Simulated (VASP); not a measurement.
# Au in VASP: relaxation of the atoms with LDA

Aim: the relaxation of the atoms of Au with LDA.

Program: VASP 6.6.1. These are calculated values, not measurements. Logs are shortened: lines on timing, memory, paths and dates and some standing lists are left out, and cuts for length are marked.

## Step 1: The cell of the first run

The cell holds a slab with vacuum, 5 atoms: a = 2.863 Å, b = 2.863 Å, c = 25.349 Å, α = 90.00°, β = 90.00°, γ = 120.00°.

## Step 2: Relaxation of the atoms, LDA

The input, INCAR:

```
SYSTEM = Au
PREC     = Accurate       ! precision mode
ENCUT    = 520            ! plane-wave cutoff, eV
EDIFF    = 1E-7           ! SCF threshold, eV
ISMEAR   = -1             ! smearing method
SIGMA    = 0.05           ! smearing width, eV
LREAL    = .False.        ! projectors in reciprocal space
LASPH    = .True.         ! aspherical terms in the spheres
NELM     = 100            ! most SCF steps
ALGO     = Normal         ! electronic algorithm
ISIF     = 2              ! what is computed and relaxed
LWAVE    = .False.        ! write WAVECAR
LCHARG   = .False.        ! write CHGCAR
LDIPOL   = .True.       
IDIPOL   = 3            
DIPOL    = 0.5 0.5 0.500
GGA      = CA             ! functional
IBRION   = 2              ! ionic algorithm
NSW      = 32             ! ionic steps
EDIFFG   = -0.01          ! ionic threshold
```

The input, KPOINTS:

```
regular mesh
0
Gamma
  13 13 1
  0 0 0
```

The input, POSCAR:

```
Au
1.0
    2.8626073071      0.0000000000      0.0000000000
   -1.4313036535      2.4790906490      0.0000000000
    0.0000000000      0.0000000000     25.3492000000
Au
5
Direct
    0.8333333333      0.1666666667      0.3153937010
    0.1666666667      0.8333333333      0.4081121168
    0.5000000000      0.5000000000      0.5000000010
    0.8333333333      0.1666666667      0.5918878817
    0.1666666667      0.8333333333      0.6846062996
```

Potentials or basis: VASP PAW LDA potentials, release 64 (Au).

Started as:

```bash
cat potpaw_LDA.64/Au/POTCAR > POTCAR
mpirun -np 1 vasp_std > vasp.out
```

OUTCAR:

```text
SYSTEM = Au
   PREC = Accurate
   ENCUT = 520
   EDIFF = 1E-7
   ISMEAR = -1
   LREAL = .False.
   LASPH = .True.
   NELM = 100
   ISIF = 2
   GGA = CA
   IBRION = 2
   NSW = 32
   EDIFFG = -0.01

 ion  position               nearest neighbor table
   1  0.833  0.167  0.315-   2 2.87   2 2.87   2 2.87
   2  0.167  0.833  0.408-   3 2.86   3 2.86   3 2.86   1 2.87   1 2.87   1 2.87
   3  0.500  0.500  0.500-   4 2.86   4 2.86   4 2.86   2 2.86   2 2.86   2 2.86
   4  0.833  0.167  0.592-   3 2.86   3 2.86   3 2.86   5 2.87   5 2.87   5 2.87
   5  0.167  0.833  0.685-   4 2.87   4 2.87   4 2.87

  LATTYP: Found a hexagonal cell.
 ALAT       =     2.8626073071
 C/A-ratio  =     8.8552837608

  Lattice vectors:

 A1 = (   2.8626073071,   0.0000000000,   0.0000000000)
 A2 = (  -1.4313036535,   2.4790906490,   0.0000000000)
 A3 = (   0.0000000000,   0.0000000000,  25.3492000000)

Analysis of symmetry for initial positions (statically):
=====================================================================
 Subroutine PRICEL returns:
 Original cell was already a primitive cell.

 Routine SETGRP: Setting up the symmetry group for a
 hexagonal supercell.

 Subroutine GETGRP returns: Found 12 space group operations
 (whereof  4 operations were pure point group operations)
 out of a pool of 24 trial point group operations.

The static configuration has the point symmetry C_2h.
 The point group associated with its full space group is D_3d.

Analysis of symmetry for dynamics (positions and initial velocities):
=====================================================================
 Subroutine PRICEL returns:
 Original cell was already a primitive cell.

 Routine SETGRP: Setting up the symmetry group for a
 hexagonal supercell.

 Subroutine GETGRP returns: Found 12 space group operations
 (whereof  4 operations were pure point group operations)
 out of a pool of 24 trial point group operations.

The dynamic configuration has the point symmetry C_2h.
 The point group associated with its full space group is D_3d.

 Subroutine INISYM returns: Found 12 space group operations
 (whereof  4 operations are pure point group operations),
 and found     1 'primitive' translations

----------------------------------------------------------------------------------------

                                     Primitive cell

  volume of cell :     179.8947

  direct lattice vectors                    reciprocal lattice vectors
     2.862607307  0.000000000  0.000000000     0.349331883  0.201686857  0.000000000
    -1.431303654  2.479090649  0.000000000     0.000000000  0.403373713  0.000000000
     0.000000000  0.000000000 25.349200000     0.000000000  0.000000000  0.039448977

  length of vectors
     2.862607307  2.862607307 25.349200000     0.403373713  0.403373713  0.039448977

  position of ions in fractional coordinates (direct lattice)
     0.833333333  0.166666667  0.315393701
     0.166666667  0.833333333  0.408112117
     0.500000000  0.500000000  0.500000001
     0.833333333  0.166666667  0.591887882
     0.166666667  0.833333333  0.684606300

  ion indices of the primitive-cell ions
   primitive index   ion index
                 1           1
                 2           2
                 3           3
                 4           4
                 5           5

----------------------------------------------------------------------------------------

 KPOINTS: regular mesh

Automatic generation of k-mesh.
 Grid dimensions read from file:
 generate k-points for:   13   13    1

 Generating k-lattice:

  Cartesian coordinates                     Fractional coordinates (reciprocal lattice)
     0.026871683  0.015514374  0.000000000     0.076923077 -0.000000000  0.000000000
     0.000000000  0.031028747  0.000000000     0.000000000  0.076923077  0.000000000
     0.000000000  0.000000000  0.039448977     0.000000000  0.000000000  1.000000000

  Length of vectors
     0.031028747  0.031028747  0.039448977

  Shift w.r.t. Gamma in fractional coordinates (k-lattice)
     0.000000000  0.000000000  0.000000000

 Subroutine IBZKPT returns following result:
 ===========================================

 Found     21 irreducible k-points:

 Following reciprocal coordinates:
            Coordinates               Weight
  0.000000  0.000000  0.000000      1.000000
  0.076923  0.000000  0.000000      6.000000
  0.153846 -0.000000  0.000000      6.000000
  0.230769 -0.000000  0.000000      6.000000
  0.307692 -0.000000  0.000000      6.000000
  0.384615 -0.000000  0.000000      6.000000
[... 13 lines left out ...]
  0.384615  0.230769  0.000000      6.000000
  0.307692  0.307692  0.000000      6.000000
   k-points           NKPTS =     21   k-points in BZ     NKDIM =     21   number of bands    NBANDS=     33
   number of dos      NEDOS =    301   number of ions     NIONS =      5
   total plane-waves  NPLWV = 110592
   dimension x,y,z NGX =    24 NGY =   24 NGZ =  192
   dimension x,y,z NGXF=    48 NGYF=   48 NGZF=  384
   ions per type =               5
   NGX,Y,Z   is equivalent  to a cutoff of  13.94, 13.94, 12.59 a.u.
   NGXF,Y,Z  is equivalent  to a cutoff of  27.88, 27.88, 25.18 a.u.
 SYSTEM =  Au
   PREC   = accura    normal or accurate (medium, high low for compatibility)
   ISTART =      0    job   : 0-new  1-cont  2-samecut
   ICHARG =      2    charge: 1-file 2-atom 10-const
   ISPIN  =      1    spin polarized calculation?
   LNONCOLLINEAR =      F non collinear calculations
   LSORBIT =      F    spin-orbit coupling
   LASPH  =      T    aspherical Exc in radial PAW
   ENCUT  =  520.0 eV  38.22 Ry    6.18 a.u.   5.32  5.32 47.13*2*pi/ulx,y,z
   NELM   =    100;   NELMIN=  2; NELMDL= -5     # of ELM steps
   EDIFF  = 0.1E-06   stopping-criterion for ELM
   LREAL  =      F    real-space projection
   EDIFFG = -.1E-01   stopping-criterion for IOM
   NSW    =     32    number of steps for IOM
   IBRION =      2    ionic relax: 0-MD 1-quasi-New 2-CG
   NFREE  =      1    steps in history (QN), initial steepest desc. (CG)
   ISIF   =      2    stress and relaxation
   ISYM   =      2    0-nonsym 1-usesym 2-fastsym
   POTIM  = 0.5000    time-step for ionic-motion
   TEBEG  =    0.0;   TEEND  =   0.0 temperature during run
   PSTRESS=    0.0 pullay stress
   NELECT =      55.0000    total number of electrons
   NUPDOWN=      -1.0000    fix difference up-down
   EMIN   =  10.00;   EMAX   =-10.00  energy-range for DOS
   EFERMI =   0.00;   METHOD = LEGACY
   ISMEAR =    -1;   SIGMA  =   0.05  broadening in eV -4-tet -1-fermi 0-gaus
   EFERMI_NEDOS =   21; number of points for ismear=-14 and -15
   IALGO  =     38    algorithm
   IMIX   =      4    mixing-type and parameters
     AMIX     =   0.40;   BMIX     =  1.00
     AMIX_MAG =   1.60;   BMIX_MAG =  1.00
  volume/ion in A,a.u.               =      35.98       242.80
  Fermi-wavevector in a.u.,A,eV,Ry     =   1.102866  2.084115 16.548961  1.216314
  Thomas-Fermi vector in A             =   2.239316
   LORBIT       =      0    0 simple, 1 ext, 2 COOP (PROOUT), +10 PAW based schemes
   GGA     = CA    functional components
   LHFCALC =     F    Hartree Fock is set to
   AEXX    =    0.0000 exact exchange contribution
   IVDW    =     0    specifies the selected vdW correction
   LEPSILON=     F    determine dielectric tensor
   LRPA    =     F    only Hartree local field effects (RPA)
 conjugate gradient relaxation of ions
 non-spin polarized calculation
  energy-cutoff  :      520.00
  volume of cell :      179.89
 maximum number of plane-waves:      4907
 NGX is ok and might be reduce to    24

--------------------------------------- Ionic step        1  -------------------------------------------

 number of electron      55.0000005 magnetization

 Free energy of the ion-electron system (eV)
  ---------------------------------------------------
  ext. energy  EPLUGINS =         0.00000000
  ---------------------------------------------------
  free energy    TOTEN  =       -21.24868358 eV

  energy without entropy =      -21.23864745  energy(sigma->0) =      -21.24366552

------------------------ aborting loop because EDIFF is reached ----------------------------------------

  FORCE on cell =-STRESS in cart. coord.  units (eV):
  Direction    XX          YY          ZZ          XY          YZ          ZX
  --------------------------------------------------------------------------------------
  -------------------------------------------------------------------------------------
  Total       -3.1911147     -3.1911147      0.1763499     -0.0000000      0.0000000     -0.0000000
  in kB      -28.4206858    -28.4206858      1.5706063     -0.0000000      0.0000000     -0.0000000
  external PRESSURE =     -18.4235884 kB  Pullay stress =       0.0000000 kB
[... 180 lines left out ...]
  energy  without entropy=      -21.2388825072  energy(sigma->0) =      -21.24388994

--------------------------------------- Ionic step        6  -------------------------------------------

 number of electron      55.0000005 magnetization

 dipolmoment           0.000000      0.000000      0.000000 electrons x Angstroem

 Free energy of the ion-electron system (eV)
  ---------------------------------------------------
  ext. energy  EPLUGINS =         0.00000000
  ---------------------------------------------------
  free energy    TOTEN  =       -21.24894490 eV

  energy without entropy =      -21.23893620  energy(sigma->0) =      -21.24394055

 E-fermi :   1.5442     XC(G=0):  -6.7580

 val. band max:        1.4796180968   @ k =   0.4615   0.0000   0.0000
 cond. band min:       1.6140278070   @ k =   0.1538  -0.0000   0.0000
 fundamental gap:      0.1344097102
 Fermi energy:         1.5441875842

 k-point     1 :       0.0000    0.0000    0.0000
  band No.  band energies     occupation
      1      -8.4112      2.00000
      2      -7.4862      2.00000
      3      -6.5294      2.00000
      4      -5.9593      2.00000
      5      -5.9114      2.00000
      6      -3.4815      2.00000
[... 745 lines left out ...]
     32       6.2512      0.00000
     33       7.1587      0.00000

------------------------ aborting loop because EDIFF is reached ----------------------------------------

 vacuum level on the upper side and lower side of the slab       (xc-potential included)        -0.009        -0.009

  FORCE on cell =-STRESS in cart. coord.  units (eV):
  Direction    XX          YY          ZZ          XY          YZ          ZX
  --------------------------------------------------------------------------------------
  -------------------------------------------------------------------------------------
  Total       -3.3282400     -3.3282400     -0.0492065     -0.0000000     -0.0000000     -0.0000000
  in kB      -29.6419501    -29.6419501     -0.4382424     -0.0000000     -0.0000000     -0.0000000
  external PRESSURE =     -19.9073809 kB  Pullay stress =       0.0000000 kB

 VOLUME and BASIS-vectors are now :
 -----------------------------------------------------------------------------
  energy-cutoff  :      520.00
  volume of cell :      179.89
      direct lattice vectors                 reciprocal lattice vectors
     2.862607307  0.000000000  0.000000000     0.349331883  0.201686857  0.000000000
    -1.431303654  2.479090649  0.000000000     0.000000000  0.403373713  0.000000000
     0.000000000  0.000000000 25.349200000     0.000000000  0.000000000  0.039448977
[... 11 lines left out ...]
  FREE ENERGIE OF THE ION-ELECTRON SYSTEM (eV)
  ---------------------------------------------------
  free  energy   TOTEN  =       -21.2489449032 eV

  energy  without entropy=      -21.2389362038  energy(sigma->0) =      -21.24394055

 reached required accuracy - stopping structural energy minimisation

 vacuum level on the upper side and lower side of the slab         7.016         7.016
```

It took 14 min on 1 thread of Intel Xeon 8481C, shared host; peak memory 0.3 GiB.

What came out:

| Item | Value |
| --- | --- |
| Free energy | -21.2489 eV |
| Energy gained by relaxing | 0.1 meV/atom |
| Ionic steps | 6 |
| Largest force after relaxing | 0.007 eV/Å |
| Band gap on the k mesh | zero (an odd number of electrons rules out a gap without spin polarisation) |

Forces on the atoms (eV/Å):
```
Au   0.000  0.000  0.002
Au   0.000  0.000 -0.007
Au   0.000  0.000  0.000
Au   0.000  0.000  0.007
Au   0.000  0.000 -0.002
```

The path:
```tsv
step	energy change (eV)	largest force (eV/Å)	pressure (GPa)
1	0.0000	0.0228	-1.84
2	0.0000	0.0192	-1.86
3	-0.0002	0.0134	-1.91
4	-0.0002	0.0239	-2.00
5	-0.0002	0.0209	-1.97
6	-0.0003	0.0072	-1.99
```

Final structure:
```cif
data_structure
_symmetry_space_group_name_H-M 'P 1'
_symmetry_Int_Tables_number 1
_cell_length_a 2.8626
_cell_length_b 2.8626
_cell_length_c 25.3492
_cell_angle_alpha 90.000
_cell_angle_beta 90.000
_cell_angle_gamma 120.000
_cell_volume 179.89
loop_
_atom_site_label
_atom_site_type_symbol
_atom_site_fract_x
_atom_site_fract_y
_atom_site_fract_z
_atom_site_occupancy
Au1 Au 0.83333 0.16667 0.31500 1
Au2 Au 0.16667 0.83333 0.40793 1
Au3 Au 0.50000 0.50000 0.50000 1
Au4 Au 0.83333 0.16667 0.59207 1
Au5 Au 0.16667 0.83333 0.68500 1
```

Caveat: spin-orbit coupling is left out, which moves the levels of the heavy elements.

The gap in the log of VASP goes by the Fermi energy; the results here count the filled bands.